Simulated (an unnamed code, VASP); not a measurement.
**BeHg in VASP and in the unnamed code**

```xyz
2
Lattice="1.5770 0.9105 3.7811 -1.5770 0.9105 3.7811 0.0000 -1.8210 3.7811" Properties=species:S:1:pos:R:3 pbc="T T T"
Be    0.0000    0.0000    0.0000
Hg    0.0000    0.0000    5.6717
```

Alike in both runs: functional PBE; k mesh 18 × 18 × 18; occupations gaussian, width 0.1 eV; no spin polarisation.

The unnamed code relaxed the structure, and its values are those at the end. VASP's run is a single point on that final structure, the one shown.

|  | VASP | unnamed code |
| --- | --- | --- |
| version | VASP 6.6.1 | unnamed code |
| potentials or method | VASP PAW PBE potentials, release 64 (Be, Hg) | scalar-relativistic, plane waves, PAW |
| plane-wave cutoff (eV) | 520 | 420 |
| valence electrons in the cell | 14 | 22 |

|  | VASP | unnamed code | unnamed code less VASP |
| --- | --- | --- | --- |
| gap on the k mesh at the Fermi level (eV) | none | none | - |
| pressure (GPa) | 0.5 | 0.0 | -0.42 |

A gap of «none» marks a metal or a gap that the smearing closes. The functional is the same, so the differences come from potentials, cutoffs and numerics. VASP's potentials hold 14 valence electrons a cell and the unnamed code's 22, so a difference there can come from the potentials and not from the codes.

Spin-orbit coupling is off throughout.

How long it took:

- unnamed code: 140 s of wall time on 1 thread of an Intel Xeon Platinum 8375C (Ice Lake), started by `dft run input.yaml --threads 1 --pin off --max-ram 2560MiB --backend cpu --events-out ev --progress --plain --runs-dir out`.

Each run was timed once on a shared host, so it is rough. The unnamed code's time covers its whole relaxation, of 10 steps. The unnamed code was a development build.
